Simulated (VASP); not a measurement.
# CaSe (Fm-3m) in VASP: a series of runs

Runs on CaSe. Level: PBEsol. Tasks: elastic constants.

Program: VASP 6.6.1. These are calculated values, not measurements. Logs are shortened: lines on timing, memory, paths and dates and some standing lists are left out, and cuts for length are marked.

## (1) The cell of the first run

It takes space group Fm-3m (No. 225, cubic). Conventional cell: a = 5.502 Å, b = 5.502 Å, c = 5.502 Å, α = 90.00°, β = 90.00°, γ = 90.00°. Within 3.6 Å of Ca (site symmetry m-3m) lie 6 Se at 2.75 Å. Se (site symmetry m-3m) has 6 Ca at 2.75 Å within 3.6 Å.

## (2) Elastic constants, PBEsol

Contents of INCAR:

```
PREC     = Accurate       # precision mode
ENCUT    = 600            # plane-wave cutoff, eV
EDIFF    = 1E-8           # SCF threshold, eV
ISMEAR   = 0              # smearing method
SIGMA    = 0.01           # smearing width, eV
LREAL    = F              # projectors in reciprocal space
LASPH    = T              # aspherical terms in the spheres
NELM     = 80             # most SCF steps
ALGO     = Normal         # electronic algorithm
ISIF     = 3              # what is computed and relaxed
LWAVE    = F              # write WAVECAR
LCHARG   = F              # write CHGCAR
GGA      = PS             # functional
IBRION   = 6              # ionic algorithm
NFREE    = 2            
POTIM    = 0.015          # step
NSW      = 1              # ionic steps
```

Contents of KPOINTS:

```
regular mesh
0
Gamma
  8 8 8
```

Contents of POSCAR:

```
CaSe
1.0
    0.0000000000      2.7509506442      2.7509506442
    2.7509506442      0.0000000000      2.7509506442
    2.7509506442      2.7509506442      0.0000000000
Ca Se
1 1
Direct
    0.0000000000      0.0000000000      0.0000000000
    0.5000000000      0.5000000000      0.5000000000
```

Potentials or basis: VASP PAW PBE potentials, release 64 (Ca_sv, Se).

The run is started by

```sh
$ cat potpaw_PBE.64/Ca_sv/POTCAR potpaw_PBE.64/Se/POTCAR > POTCAR
$ mpirun -np 1 vasp_std > vasp.out
```

OUTCAR:

```text
PREC = Accurate
   ENCUT = 600
   EDIFF = 1E-8
   ISMEAR = 0
   LREAL = F
   LASPH = T
   NELM = 80
   ISIF = 3
   GGA = PS
   IBRION = 6
   NFREE = 2
   POTIM = 0.015
   NSW = 1

 ion  position               nearest neighbor table
   1  0.000  0.000  0.000-   2 2.75   2 2.75   2 2.75   2 2.75   2 2.75   2 2.75
   2  0.500  0.500  0.500-   1 2.75   1 2.75   1 2.75   1 2.75   1 2.75   1 2.75

  LATTYP: Found a face centered cubic cell.
 ALAT       =     5.5019012884

  Lattice vectors:

 A1 = (   0.0000000000,   2.7509506442,   2.7509506442)
 A2 = (   2.7509506442,   0.0000000000,   2.7509506442)
 A3 = (   2.7509506442,   2.7509506442,   0.0000000000)

Analysis of symmetry for initial positions (statically):
=====================================================================
 Subroutine PRICEL returns:
 Original cell was already a primitive cell.

 Routine SETGRP: Setting up the symmetry group for a
 face centered cubic supercell.

 Subroutine GETGRP returns: Found 48 space group operations
 (whereof 48 operations were pure point group operations)
 out of a pool of 48 trial point group operations.

The static configuration has the point symmetry O_h .

Analysis of symmetry for dynamics (positions and initial velocities):
=====================================================================
 Subroutine PRICEL returns:
 Original cell was already a primitive cell.

 Routine SETGRP: Setting up the symmetry group for a
 face centered cubic supercell.

 Subroutine GETGRP returns: Found 48 space group operations
 (whereof 48 operations were pure point group operations)
 out of a pool of 48 trial point group operations.

The dynamic configuration has the point symmetry O_h .

 Subroutine INISYM returns: Found 48 space group operations
 (whereof 48 operations are pure point group operations),
 and found     1 'primitive' translations

[... 691 lines left out ...]
      3     -16.1416      2.00000
      4     -16.0981      2.00000
      5      -7.4863      2.00000
      6       0.3790      2.00000
      7       1.8462      2.00000
      8       2.2968      2.00000
      9       8.6192      0.00000
     10       8.9502      0.00000
     11      10.2907      0.00000
     12      10.8489      0.00000

 [... further k-points ...]

------------------------ aborting loop because EDIFF is reached ----------------------------------------

  FORCE on cell =-STRESS in cart. coord.  units (eV):
  Direction    XX          YY          ZZ          XY          YZ          ZX
  --------------------------------------------------------------------------------------
  -------------------------------------------------------------------------------------
  Total        4.0224185      4.0135439      4.0135439      0.0000000      0.0000000     -0.0000000
  in kB      154.7816413    154.4401459    154.4401459      0.0000000      0.0000000     -0.0000000
  external PRESSURE =     154.5539777 kB  Pullay stress =       0.0000000 kB
[... 17 lines left out ...]
  FREE ENERGIE OF THE ION-ELECTRON SYSTEM (eV)
  ---------------------------------------------------
  free  energy   TOTEN  =        -9.7022177120 eV

  energy  without entropy=       -9.7022177120  energy(sigma->0) =       -9.70221771

 INTERNAL STRAIN TENSORS FROM STRAINED CELLS
 ============================================

 INTERNAL STRAIN TENSOR FOR ION    1 for displacements in x,y,z  (eV/Angst):
          X           Y           Z          XY          YZ          ZX
  --------------------------------------------------------------------------------
  x     0.00000     0.00000    -0.00000     0.00000    -0.00000     0.00000
  y     0.00000     0.00000     0.00000     0.00000    -0.00000    -0.00000
  z    -0.00000     0.00000     0.00000    -0.00000     0.00000     0.00000

 INTERNAL STRAIN TENSORS FROM DISPLACED ATOMS
 ============================================

 INTERNAL STRAIN TENSOR FOR ION    1 for displacements in x,y,z  (eV/Angst):
          X           Y           Z          XY          YZ          ZX
  --------------------------------------------------------------------------------
  x     0.00000     0.00000     0.00000     0.00000     0.00000     0.00000
  y     0.00000     0.00000     0.00000     0.00000     0.00000     0.00000
  z     0.00000     0.00000     0.00000     0.00000     0.00000     0.00000

 INTERNAL STRAIN TENSOR FOR ION    2 for displacements in x,y,z  (eV/Angst):
          X           Y           Z          XY          YZ          ZX
  --------------------------------------------------------------------------------
  x     0.00000     0.00000     0.00000     0.00000     0.00000     0.00000
  y     0.00000     0.00000     0.00000     0.00000     0.00000     0.00000
  z     0.00000     0.00000     0.00000     0.00000     0.00000     0.00000

 Eigenvectors and eigenvalues of the dynamical matrix
 ----------------------------------------------------

   1 f  =    7.824438 THz    49.162396 2PiTHz  260.995167 cm-1    32.359262 meV
             X         Y         Z           dx          dy          dz
      0.000000  0.000000  0.000000    -0.575921   -0.575921    0.000000
      2.750951  2.750951  2.750951     0.410263    0.410263    0.000000
[... 21 lines left out ...]
   6 f/i=    0.000428 THz     0.002692 2PiTHz    0.014292 cm-1     0.001772 meV
             X         Y         Z           dx          dy          dz
      0.000000  0.000000  0.000000    -0.035216   -0.108017    0.568966
      2.750951  2.750951  2.750951    -0.049436   -0.151632    0.798707

--------------------------------------------------------------------------------------------------------

 ELASTIC MODULI CONTR FROM IONIC RELAXATION (kBar)
 Direction    XX          YY          ZZ          XY          YZ          ZX
 --------------------------------------------------------------------------------
 XX           0.0000      0.0000      0.0000      0.0000      0.0000      0.0000
 YY           0.0000      0.0000      0.0000      0.0000      0.0000      0.0000
 ZZ           0.0000      0.0000      0.0000      0.0000      0.0000      0.0000
 XY           0.0000      0.0000      0.0000      0.0000      0.0000      0.0000
 YZ           0.0000      0.0000      0.0000      0.0000      0.0000      0.0000
 ZX           0.0000      0.0000      0.0000      0.0000      0.0000      0.0000
 --------------------------------------------------------------------------------

 TOTAL ELASTIC MODULI (kBar)
 Direction    XX          YY          ZZ          XY          YZ          ZX
 --------------------------------------------------------------------------------
 XX        2511.3010    163.2803    163.2803      0.0000     -0.0000     -0.0000
 YY         163.2803   2511.3010    163.2803      0.0000     -0.0000     -0.0000
 ZZ         163.2803    163.2803   2511.3010     -0.0000      0.0000      0.0000
 XY           0.0000      0.0000     -0.0000    270.2132      0.0000      0.0000
 YZ          -0.0000     -0.0000      0.0000      0.0000    270.2132      0.0000
 ZX          -0.0000     -0.0000      0.0000      0.0000      0.0000    270.2132
 --------------------------------------------------------------------------------
```

OSZICAR:

```text
N       E                     dE             d eps       ncg     rms          rms(c)
DAV:   1     0.117121492880E+03    0.11712E+03   -0.86509E+03   696   0.141E+03
DAV:   2    -0.399275981442E+01   -0.12111E+03   -0.11566E+03   764   0.309E+02
DAV:   3    -0.954685920432E+01   -0.55541E+01   -0.53979E+01   932   0.605E+01
[... 202 lines left out ...]
DAV:   4    -0.970221642369E+01    0.31058E-04   -0.15317E-04  1764   0.784E-02    0.148E-02
DAV:   5    -0.970221775020E+01   -0.13265E-05   -0.16569E-05  1724   0.330E-02    0.899E-03
DAV:   6    -0.970221775721E+01   -0.70152E-08   -0.75806E-07  1860   0.920E-03    0.495E-03
DAV:   7    -0.970221771272E+01    0.44493E-07   -0.12639E-07  1768   0.396E-03    0.990E-04
DAV:   8    -0.970221771200E+01    0.71668E-09   -0.25931E-08  1660   0.185E-03
  17 F= -.97022177E+01 E0= -.97022177E+01  d E =-.143742E-19
```

It took 12 min on 1 thread of Oxide Virtual Turin-like, shared host; peak memory 0.29 GiB.

What came out:

```
Elastic constants C11, C12, C44                         : 267, 32, 27 GPa
Voigt bulk modulus                                      : 110 GPa
Highest phonon frequency at Γ, LO-TO splitting left out : 261 cm⁻¹
```

Phonon frequencies in cm⁻¹ (negative: imaginary):
```tsv
q point	frequencies
(0.000, 0.000, 0.000)	0 0 0 261 261 261
```

Elastic tensor in Voigt notation (GPa, in the Cartesian axes of the cell as first typed):
```
267  32  32   0   0   0
 32 267  32   0   0   0
 32  32 267   0   0   0
  0   0   0  27   0   0
  0   0   0   0  27   0
  0   0   0   0   0  27
```

Clamped-ion elastic tensor (GPa):
```
267  32  32   0   0   0
 32 267  32   0   0   0
 32  32 267   0   0   0
  0   0   0  27   0   0
  0   0   0   0  27   0
  0   0   0   0   0  27
```

On the elastic constants: the cell is under a pressure of 15.4 GPa, the mean of the first three numbers on the first "in kB" line of OUTCAR. That line isn't among those quoted here. VASP's IBRION = 6 tables leave the pressure out of the nine constants of the upper-left block (C11, C12, …, C33). This is a convention, and it matters only for a stressed cell: the moduli and the test of stability need the slopes of stress against strain, which include it. So 15.4 GPa was added to those nine, and the others, such as C44, are unchanged. That makes C11 267 GPa in place of 251, and the Voigt bulk modulus 110 GPa in place of 95. The table in the OUTCAR excerpt is as VASP printed it.

Caveat: the cell is under stress, which shifts elastic constants; the PAW data sets were made with another functional, which shifts forces and pressure a little.

[end of part 1 of 2]
